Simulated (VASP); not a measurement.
# SiO2 (P-1) in VASP: single point with LDA

Aim: the single point of SiO2 with LDA.

Everything below comes from runs of VASP 6.6.1. Logs are shortened: lines on timing, memory, paths and dates and some standing lists are left out, and cuts for length are marked.

## (1) The cell of the first run

The typed cell holds 12 atoms: a = 8.717 Å, b = 7.708 Å, c = 5.282 Å, α = 81.69°, β = 60.59°, γ = 36.65°.

## (2) Single point, LDA

Input file INCAR:

```
ALGO     = Normal         # electronic algorithm
EDIFF    = 1E-6           # SCF threshold, eV
ENCUT    = 520            # plane-wave cutoff, eV
GGA      = CA             # functional
ISIF     = 2              # what is computed and relaxed
ISMEAR   = 0              # smearing method
LASPH    = T              # aspherical terms in the spheres
LCHARG   = T              # write CHGCAR
LELF     = T              # ELF
LREAL    = F              # projectors in reciprocal space
LVHAR    = T            
LWAVE    = F              # write WAVECAR
NBANDS   = 44             # bands
NELM     = 100            # most SCF steps
PREC     = Accurate       # precision mode
SIGMA    = 0.02           # smearing width, eV
```

Input file KPOINTS:

```
k-points
0
Gamma
  6 6 6
```

Input file POSCAR:

```
SiO2
1.0
    0.0000000000      4.6987277972      7.3418642003
    2.3472040734      0.0000000000      7.3418642003
    2.3472040734      4.7313754333      0.0510126402
Si O
4 8
Direct
    0.5639680459      0.5629107013      0.9372381033
    0.3145326489      0.3113689256      0.6843567141
    0.6860319541      0.6870892987      0.3127618967
    0.9354673511      0.9386310744      0.5656432859
    0.6250000000      0.1250000000      0.6250000000
    0.6250000000      0.6250000000      0.1250000000
    0.6250000000      0.6250000000      0.6250000000
    0.1250000000      0.6250000000      0.6250000000
    0.1837284139      0.8177927372      0.1879316181
    0.8127407944      0.1865914257      0.8160068810
    0.4372592056      0.0634085743      0.4339931190
    0.0662715861      0.4322072628      0.0620683819
```

Potentials or basis: VASP PAW LDA potentials, release 64 (Si, O).

On the command line:

```sh
> cat potpaw_LDA.64/Si/POTCAR potpaw_LDA.64/O/POTCAR > POTCAR
> mpirun -np 1 vasp_std > vasp.out
```

OUTCAR:

```text
EDIFF = 1E-6
   ENCUT = 520
   GGA = CA
   ISIF = 2
   ISMEAR = 0
   LASPH = T
   LREAL = F
   NELM = 100
   PREC = Accurate

 ion  position               nearest neighbor table
   1  0.564  0.563  0.937-   7 1.60   6 1.60   9 1.61  10 1.61   4 2.98   4 3.00
   2  0.315  0.311  0.684-   5 1.60   8 1.60  12 1.61  11 1.61   3 2.98   3 3.00
   3  0.686  0.687  0.313-   7 1.60   6 1.60  12 1.61  11 1.61   2 2.98   2 3.00
   4  0.935  0.939  0.566-   5 1.60   8 1.60   9 1.61  10 1.61   1 2.98   1 3.00
   5  0.625  0.125  0.625-   2 1.60   4 1.60
   6  0.625  0.625  0.125-   1 1.60   3 1.60
   7  0.625  0.625  0.625-   1 1.60   3 1.60
   8  0.125  0.625  0.625-   2 1.60   4 1.60
   9  0.184  0.818  0.188-   1 1.61   4 1.61
  10  0.813  0.187  0.816-   4 1.61   1 1.61
  11  0.437  0.063  0.434-   2 1.61   3 1.61
  12  0.066  0.432  0.062-   3 1.61   2 1.61

  Warning from LATTYP: Got some problem with cell dimensions!
  Tried to take original basis but could not verify dimensions!
  LATTYP: Found a triclinic cell.
 ALAT       =     4.6947988249
 B/A-ratio  =     2.7325450094
 C/A-ratio  =     1.1250417390
 COS(alpha) =     0.0049826397
 COS(beta)  =     0.4506881965
 COS(gamma) =     0.7355289560

  Lattice vectors:

 A1 = (  -4.6944081468,  -0.0326476361,  -0.0510126402)
 A2 = (  -9.3888162936,   4.6660801611,  -7.3928768405)
 A3 = (  -2.3472040734,  -4.7313754333,  -0.0510126402)

Analysis of symmetry for initial positions (statically):
=====================================================================
 Subroutine PRICEL returns:
 Original cell was already a primitive cell.

 Routine SETGRP: Setting up the symmetry group for a
 triclinic supercell.

 Subroutine GETGRP returns: Found  2 space group operations
 (whereof  1 operations were pure point group operations)
 out of a pool of  2 trial point group operations.

The static configuration has the point symmetry C_1 .
 The point group associated with its full space group is S_2 .

Analysis of symmetry for dynamics (positions and initial velocities):
=====================================================================
 Subroutine PRICEL returns:
 Original cell was already a primitive cell.

 Routine SETGRP: Setting up the symmetry group for a
 triclinic supercell.

 Subroutine GETGRP returns: Found  2 space group operations
 (whereof  1 operations were pure point group operations)
 out of a pool of  2 trial point group operations.

The dynamic configuration has the point symmetry C_1 .
 The point group associated with its full space group is S_2 .

 Subroutine INISYM returns: Found  2 space group operations
 (whereof  1 operations are pure point group operations),
 and found     1 'primitive' translations

----------------------------------------------------------------------------------------

                                     Primitive cell

  volume of cell :     161.9450

  direct lattice vectors                    reciprocal lattice vectors
     0.000000000  4.698727797  7.341864200    -0.214499497  0.105672414  0.068575784
     2.347204073  0.000000000  7.341864200     0.213019399 -0.106411782  0.068102594
     2.347204073  4.731375433  0.051012640     0.213019399  0.106411782 -0.068102594

  length of vectors
     8.716708831  7.707939861  5.281844634     0.248755565  0.247666499  0.247666499

  position of ions in fractional coordinates (direct lattice)
     0.563968046  0.562910701  0.937238103
     0.314532649  0.311368926  0.684356714
     0.686031954  0.687089299  0.312761897
     0.935467351  0.938631074  0.565643286
     0.625000000  0.125000000  0.625000000
     0.625000000  0.625000000  0.125000000
     0.625000000  0.625000000  0.625000000
     0.125000000  0.625000000  0.625000000
     0.183728414  0.817792737  0.187931618
     0.812740794  0.186591426  0.816006881
     0.437259206  0.063408574  0.433993119
     0.066271586  0.432207263  0.062068382

  ion indices of the primitive-cell ions
   primitive index   ion index
                 1           1
                 2           2
                 3           3
                 4           4
                 5           5
                 6           6
                 7           7
                 8           8
                 9           9
                10          10
                11          11
                12          12

----------------------------------------------------------------------------------------

 KPOINTS: k-points

Automatic generation of k-mesh.
 Grid dimensions read from file:
 generate k-points for:    6    6    6

 Generating k-lattice:

  Cartesian coordinates                     Fractional coordinates (reciprocal lattice)
    -0.035749916  0.017612069  0.011429297     0.166666667  0.000000000  0.000000000
     0.035503233 -0.017735297  0.011350432     0.000000000  0.166666667 -0.000000000
     0.035503233  0.017735297 -0.011350432     0.000000000  0.000000000  0.166666667

  Length of vectors
     0.041459261  0.041277750  0.041277750

  Shift w.r.t. Gamma in fractional coordinates (k-lattice)
     0.000000000  0.000000000  0.000000000

 Subroutine IBZKPT returns following result:
 ===========================================

 Found    112 irreducible k-points:

 Following reciprocal coordinates:
            Coordinates               Weight
  0.000000  0.000000  0.000000      1.000000
  0.166667 -0.000000 -0.000000      2.000000
  0.333333 -0.000000 -0.000000      2.000000
  0.500000  0.000000 -0.000000      1.000000
 -0.000000  0.166667  0.000000      2.000000
  0.166667  0.166667  0.000000      2.000000
[... 16 lines left out ...]
  0.333333 -0.000000  0.166667      2.000000
  0.500000 -0.000000  0.166667      2.000000
 [... further k-points ...]
   k-points           NKPTS =    112   k-points in BZ     NKDIM =    112   number of bands    NBANDS=     44
   number of dos      NEDOS =    301   number of ions     NIONS =     12
   total plane-waves  NPLWV = 168000
   dimension x,y,z NGX =    70 NGY =   60 NGZ =   40
   dimension x,y,z NGXF=   140 NGYF=  120 NGZF=   80
   ions per type =               4   8
   NGX,Y,Z   is equivalent  to a cutoff of  13.35, 12.94, 12.59 a.u.
   NGXF,Y,Z  is equivalent  to a cutoff of  26.70, 25.88, 25.18 a.u.
 SYSTEM =  unknown system
   PREC   = accura    normal or accurate (medium, high low for compatibility)
   ISTART =      0    job   : 0-new  1-cont  2-samecut
   ICHARG =      2    charge: 1-file 2-atom 10-const
   ISPIN  =      1    spin polarized calculation?
   LNONCOLLINEAR =      F non collinear calculations
   LSORBIT =      F    spin-orbit coupling
   LASPH  =      T    aspherical Exc in radial PAW
   ENCUT  =  520.0 eV  38.22 Ry    6.18 a.u.  16.21 14.33  9.82*2*pi/ulx,y,z
   NELM   =    100;   NELMIN=  2; NELMDL= -5     # of ELM steps
   EDIFF  = 0.1E-05   stopping-criterion for ELM
   LREAL  =      F    real-space projection
   EDIFFG = 0.1E-04   stopping-criterion for IOM
   NSW    =      0    number of steps for IOM
   IBRION =     -1    ionic relax: 0-MD 1-quasi-New 2-CG
   NFREE  =      0    steps in history (QN), initial steepest desc. (CG)
   ISIF   =      2    stress and relaxation
   ISYM   =      2    0-nonsym 1-usesym 2-fastsym
   POTIM  = 0.5000    time-step for ionic-motion
   TEBEG  =    0.0;   TEEND  =   0.0 temperature during run
   PSTRESS=    0.0 pullay stress
   NELECT =      64.0000    total number of electrons
   NUPDOWN=      -1.0000    fix difference up-down
   EMIN   =  10.00;   EMAX   =-10.00  energy-range for DOS
   EFERMI =   0.00;   METHOD = LEGACY
   ISMEAR =     0;   SIGMA  =   0.02  broadening in eV -4-tet -1-fermi 0-gaus
   EFERMI_NEDOS =   21; number of points for ismear=-14 and -15
   IALGO  =     38    algorithm
   IMIX   =      4    mixing-type and parameters
     AMIX     =   0.40;   BMIX     =  1.00
     AMIX_MAG =   1.60;   BMIX_MAG =  1.00
  volume/ion in A,a.u.               =      13.50        91.07
  Fermi-wavevector in a.u.,A,eV,Ry     =   1.201376  2.270272 19.637351  1.443305
  Thomas-Fermi vector in A             =   2.337187
   LORBIT       =      0    0 simple, 1 ext, 2 COOP (PROOUT), +10 PAW based schemes
   GGA     = CA    functional components
   LHFCALC =     F    Hartree Fock is set to
   AEXX    =    0.0000 exact exchange contribution
   IVDW    =     0    specifies the selected vdW correction
   LEPSILON=     F    determine dielectric tensor
   LRPA    =     F    only Hartree local field effects (RPA)
 non-spin polarized calculation
 Gauss-broadening in eV      SIGMA  =   0.02
  energy-cutoff  :      520.00
  volume of cell :      161.94
 maximum number of plane-waves:      4386
 NGX is ok and might be reduce to    70
   NGX = 33   NGY = 29   NGZ = 19

 number of electron      64.0000008 magnetization

 Free energy of the ion-electron system (eV)
  ---------------------------------------------------
  ext. energy  EPLUGINS =         0.00000000
  ---------------------------------------------------
  free energy    TOTEN  =      -103.68312849 eV

  energy without entropy =     -103.68312849  energy(sigma->0) =     -103.68312849

 E-fermi :   0.4074     XC(G=0):  -9.3537

 val. band max:        0.2971431785   @ k =   0.0000   0.0000   0.0000
 cond. band min:       5.8967394959   @ k =   0.0000   0.0000   0.0000
 fundamental gap:      5.5995963174
 Fermi energy:         0.4073932197

 k-point     1 :       0.0000    0.0000    0.0000
  band No.  band energies     occupation
      1     -18.9311      2.00000
      2     -17.9647      2.00000
      3     -17.9456      2.00000
      4     -16.8183      2.00000
      5     -16.7654      2.00000
      6     -16.6723      2.00000
[... 36 lines left out ...]
     43      11.9486      0.00000
     44      12.5247      0.00000
[... 1040 lines left out ...]
      4     -17.3391      2.00000
      5     -16.7999      2.00000
      6     -16.7384      2.00000
[... 36 lines left out ...]
     43      11.5849      0.00000
     44      11.7245      0.00000

 [... further k-points ...]

------------------------ aborting loop because EDIFF is reached ----------------------------------------

  FORCE on cell =-STRESS in cart. coord.  units (eV):
  Direction    XX          YY          ZZ          XY          YZ          ZX
  --------------------------------------------------------------------------------------
  -------------------------------------------------------------------------------------
  Total        0.8578981      0.1826566      0.8945767     -0.3515364     -0.0281389     -1.1099843
  in kB        8.4874813      1.8070845      8.8503548     -3.4778707     -0.2783874    -10.9814562
  external PRESSURE =       6.3816402 kB  Pullay stress =       0.0000000 kB

 VOLUME and BASIS-vectors are now :
 -----------------------------------------------------------------------------
  energy-cutoff  :      520.00
  volume of cell :      161.94
      direct lattice vectors                 reciprocal lattice vectors
     0.000000000  4.698727797  7.341864200    -0.214499497  0.105672414  0.068575784
     2.347204073  0.000000000  7.341864200     0.213019399 -0.106411782  0.068102594
     2.347204073  4.731375433  0.051012640     0.213019399  0.106411782 -0.068102594

 POSITION                                       TOTAL-FORCE (eV/Angst)
 -----------------------------------------------------------------------------------
      3.52116      7.08436      8.32120        -0.005399      0.000519      0.038410
      2.33717      4.71585      4.63020        -0.000123     -0.002134      0.037164
      2.34685      4.70327     10.09722         0.005399     -0.000519     -0.038410
      3.53084      7.07178     13.78823         0.000123      0.002134     -0.037164
      1.76040      5.89381      5.53828        -0.000000     -0.000000     -0.000000
      1.76040      3.52813      9.18371        -0.000000     -0.000000     -0.000000
      2.93401      5.89381      9.20921        -0.000000     -0.000000     -0.000000
      2.93401      3.54445      5.53828        -0.000000     -0.000000     -0.000000
      2.36064      1.75246      7.36262         0.003547     -0.036197      0.000122
      2.35330      7.67968      7.37859         0.003815      0.034824      0.000120
      1.16750      4.10795      3.69797        -0.003815     -0.034824     -0.000120
      1.16017      0.60506      3.66293        -0.003547      0.036197     -0.000122
 -----------------------------------------------------------------------------------
    total drift:                               -0.000000     -0.000000      0.000000

  FREE ENERGIE OF THE ION-ELECTRON SYSTEM (eV)
  ---------------------------------------------------
  free  energy   TOTEN  =      -103.6831284852 eV

  energy  without entropy=     -103.6831284852  energy(sigma->0) =     -103.68312849
```

Run time: 11 min. Hardware: 1 thread of AMD EPYC 9R45 (Zen 5), shared host; peak memory 0.66 GiB.

What came out:

```
Free energy            : -103.6831 eV
Pressure               : 0.6 GPa
Largest force          : 0.039 eV/Å
Band gap on the k mesh : 5.60 eV
```

Forces on the atoms (eV/Å):
```
Si  -0.005  0.001  0.038
Si   0.000 -0.002  0.037
Si   0.005 -0.001 -0.038
Si   0.000  0.002 -0.037
O    0.000  0.000  0.000
O    0.000  0.000  0.000
O    0.000  0.000  0.000
O    0.000  0.000  0.000
O    0.004 -0.036  0.000
O    0.004  0.035  0.000
O   -0.004 -0.035  0.000
O   -0.004  0.036  0.000
```

A k mesh can miss the band edges.
